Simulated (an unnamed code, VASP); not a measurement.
One calculation of AlH7, two programs

```
Al H
1.0
     5.38050    0.00000    0.00000
    -2.69025    4.65965    0.00000
     0.00000    0.00000    5.36428
Al H
1 7
Cartesian
  0.0000 0.0000 0.0000
  0.0000 3.1064 3.0575
  0.0000 3.1064 2.3068
  2.6902 1.5532 2.3068
  2.6902 1.5532 3.0575
  1.5913 0.0000 0.0000
  1.8946 3.2816 0.0000
  -0.7956 1.3781 0.0000
```

Alike in both runs: functional PBE; k mesh 4 × 4 × 4; occupations gaussian, width 0.2 eV; no spin polarisation.

The unnamed code relaxed the structure, and its values are those at the end. VASP's run is a single point on that final structure, the one shown.

```csv
,VASP,unnamed code
version,VASP 6.6.1,unnamed code
potentials or method,"VASP PAW PBE potentials, release 64 (Al, H)","scalar-relativistic, plane waves, PAW"
plane-wave cutoff (eV),520,420
valence electrons in the cell,10,10
```

The unnamed code gave:

```
gap on the k mesh at the Fermi level (eV) : 3.92
least direct gap on the mesh (eV)         : 4.15
pressure (GPa)                            : 0.2
rms of the force components (eV/Å)        : 0.022
```

Q: Which values does VASP return?

A: gap on the k mesh at the Fermi level (eV): 3.91; least direct gap on the mesh (eV): 4.15; pressure (GPa): 0.1; rms of the force components (eV/Å): 0.017.

How long it took:

- unnamed code: 15 s of wall time on 1 thread of an Arm Neoverse V2, started by `dft run input.yaml --threads 1 --pin off --max-ram 2560MiB --backend cpu --events-out ev --progress --plain --runs-dir out`.

Each time is that of a single run on a shared host, so it is rough. The unnamed code's time covers its whole relaxation, of 11 steps. The unnamed code was a development build. These times show the scale of the cost.
